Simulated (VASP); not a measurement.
A run of VASP 6.6.1 is set up as follows.

Contents of INCAR:

```
SYSTEM = Mo4C
  PREC = Accurate
  ENCUT = 520
  EDIFF = 1E-6
  ISMEAR = 0
  SIGMA = 0.1
  LREAL = .False.
  LASPH = .True.
  NELM = 80
  ALGO = Normal
  ISIF = 2
  LWAVE = .False.
  LCHARG = .False.
  LDIPOL = .True.
  IDIPOL = 3
  DIPOL = 0.5 0.5 0.351
  GGA = PS
  NBANDS = 38
```

Contents of KPOINTS:

```
regular mesh
0
Gamma
  9 9 1
  0 0 0
```

File POSCAR:

```
Mo4C
1.0
    3.1294301618      0.0000000000      0.0000000000
    0.0000000000      3.1294301618      0.0000000000
    0.0000000000      0.0000000000     20.0433475010
Mo C
4 1
Direct
    0.5000000000      0.5000000000      0.1995674625
    0.0000000000      0.0000000000      0.2776340170
    0.5000000000      0.5000000000      0.3579998479
    0.0000000000      0.0000000000      0.4262435454
    0.0000000000      0.3750000000      0.4938479963
```

Potentials or basis: VASP PAW PBE potentials, release 64 (Mo_sv, C).

The run is started by

```console
$ cat potpaw_PBE.64/Mo_sv/POTCAR potpaw_PBE.64/C/POTCAR > POTCAR
$ mpirun -np 1 vasp_std > vasp.out
```

(1) What does it give for the largest force?

(2) Estimate the band gap on the k mesh.

## Answers

(1) 3.060 eV/Å.

(2) zero (bands 30 and 31 overlap by 0.86 eV).

Caveat: the PAW data sets were made with another functional, which shifts forces and pressure a little.

Time and hardware: the PBEsol single point behind this (5 atoms in its input) needed 10 min of wall time on one MPI rank of Intel Xeon Platinum 8175M (Skylake/Cascade Lake). The host was shared, so the time is rough.
